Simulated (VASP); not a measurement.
Here is a VASP 6.6.1 calculation.

File INCAR:

```
SYSTEM = Hf7O16
PREC = Accurate
ENCUT = 520
EDIFF = 1E-6
ISMEAR = 0
SIGMA = 0.01
LREAL = Auto
LASPH = .True.
NELM = 100
ALGO = Normal
ISIF = 2
LWAVE = .False.
LCHARG = .False.
GGA = PS
IBRION = 2
NSW = 65
EDIFFG = -0.025
NELECT = 168.0
KPAR = 2
```

File KPOINTS:

```
Automatic mesh
0
Gamma
  2 2 2
  0 0 0
```

POSCAR

```
Hf7O16
1.0
   -4.8301248136     -4.8301248136      0.0000000000
   -4.8301248136      4.8301248136      0.0000000000
    4.8301248136      0.0000000000     -6.4194328958
Hf O
7 16
Direct
    0.5085158667      0.5055654962      0.0123419695
    0.2503144311      0.2475105951      0.4961863263
   -0.0078176427     -0.0105501468     -0.0199281400
    0.1233626104      0.6202453396      0.2416188584
    0.8740083429      0.3711812050      0.7434135134
    0.6265863084      0.1238668249      0.2489161939
    0.3772519361      0.8747965946      0.7506918878
    0.1267843019      0.9290277624      0.2488954414
    0.8882856745      0.6769742241      0.7722218025
    0.6115851224      0.4008641339      0.2201034080
    0.3739599221      0.1763053416      0.7434149628
    0.4263418609      0.7476956302      0.4963649740
    0.1958970360      0.4971150277     -0.0051417477
    0.9461094537      0.2474880555      0.4960363702
    0.6969396352     -0.0017245277     -0.0026916992
    0.0742467250      0.7475526940      0.4959444650
    0.8036931694      0.4968191392     -0.0049461639
    0.5545163425      0.2474781906      0.4962907969
    0.3047338618     -0.0019781314     -0.0025319350
    0.1267321187      0.3187769096      0.2489081275
    0.8889562778      0.0943218751      0.7724031315
    0.6122009303      0.8180606258      0.2200236757
    0.3738947199      0.5660362352      0.7434185193
```

Potentials or basis: VASP PAW PBE potentials, release 64 (Hf_pv, O).

The run is started by

```console
$ cat potpaw_PBE.64/Hf_pv/POTCAR potpaw_PBE.64/O/POTCAR > POTCAR
$ mpirun -np 4 vasp_std > vasp.out
```

Question: What does it give for the energy gained by relaxing?

Answer: 4.2 meV/atom.

Final structure:
```
CELL_PARAMETERS angstrom
-4.83012 -4.83012 0.00000
-4.83012 4.83012 0.00000
4.83012 0.00000 -6.41943
ATOMIC_POSITIONS crystal
Hf 0.50665 0.50377 0.00859
Hf 0.25025 0.24751 0.49618
Hf 0.99393 0.99136 0.98377
Hf 0.13024 0.62727 0.25566
Hf 0.87534 0.37256 0.74618
Hf 0.62517 0.12256 0.24618
Hf 0.37040 0.86777 0.73662
O 0.12725 0.93014 0.24996
O 0.89074 0.67843 0.77702
O 0.60939 0.39757 0.21534
O 0.37341 0.17632 0.74238
O 0.43551 0.74760 0.49628
O 0.19613 0.49766 0.99616
O 0.94530 0.24764 0.49610
O 0.69592 0.99761 0.99610
O 0.06510 0.74749 0.49598
O 0.80468 0.49744 0.99628
O 0.55524 0.24748 0.49630
O 0.30446 0.99735 0.99613
O 0.12732 0.31874 0.25003
O 0.89129 0.09759 0.77706
O 0.60990 0.81671 0.21533
O 0.37347 0.56488 0.74236
```

Caveat: the k points lie up to 0.52 Å⁻¹ apart; the cell carries a net charge on a neutralising background, which shifts energy and pressure; the cell differs from its parent crystal (atoms taken out).

The PBEsol relaxation behind this (23 atoms in its input) took 34 min (wall time) on 4 MPI ranks of Intel Xeon Platinum 8375C (Ice Lake). The host was shared with other jobs, which can slow a run.
